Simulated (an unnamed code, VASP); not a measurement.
**Two plane-wave programs on MgTeF6**

```
CELL_PARAMETERS angstrom
3.46485 0.00000 0.00000
0.00000 3.46485 0.00000
0.00000 0.00000 7.21422
ATOMIC_POSITIONS crystal
Mg 0.00000 0.00000 0.00000
Te 0.00000 0.00000 0.50000
F 0.50000 0.50000 0.00000
F 0.50000 0.50000 0.50000
F 0.50000 0.00000 0.27915
F 0.50000 0.00000 0.72085
F 0.00000 0.50000 0.27915
F 0.00000 0.50000 0.72085
```

Change from the starting cell: species swapped into the MnCrPt6 type (P4/mmm, No. 123).

Alike in both runs: task relaxation of cell and atoms; functional PBE; k mesh 8 × 8 × 4; occupations gaussian, width 0.02 eV; no spin polarisation.

|  | VASP | unnamed code |
| --- | --- | --- |
| version | VASP 6.6.1 | unnamed code |
| potentials or method | VASP PAW PBE potentials, release 64 (Mg, Te, F) | scalar-relativistic, plane waves, PAW |
| plane-wave cutoff (eV) | 600 | 420 |
| valence electrons in the cell | 50 | 68 |

|  | VASP | unnamed code | unnamed code less VASP |
| --- | --- | --- | --- |
| gap on the k mesh at the Fermi level, each at its own relaxed structure (eV) | 1.80 | 1.81 | +0.018 |
| relaxed volume (Å³/atom) | 10.70 | 10.81 | +0.112 |
| relaxed length of the cell vector where the two differ most in proportion (Å) | 7.176 | 7.207 | +0.0305 |

VASP's potentials hold 50 valence electrons a cell and the unnamed code's 68, so a difference there can come from the potentials and not from the codes.

Spin-orbit coupling is off throughout.

Time and hardware:

- unnamed code: 57 s of wall time on 1 thread of an Arm Neoverse N1, started by `dft run input.yaml --threads 1 --pin off --max-ram 2560MiB --backend cpu --events-out ev --progress --plain --runs-dir out`.

Each run was timed once on a host shared with other jobs, which can slow it. The unnamed code's time covers its whole relaxation, of 3 steps. The unnamed code was a development build. These times show the scale of the cost.
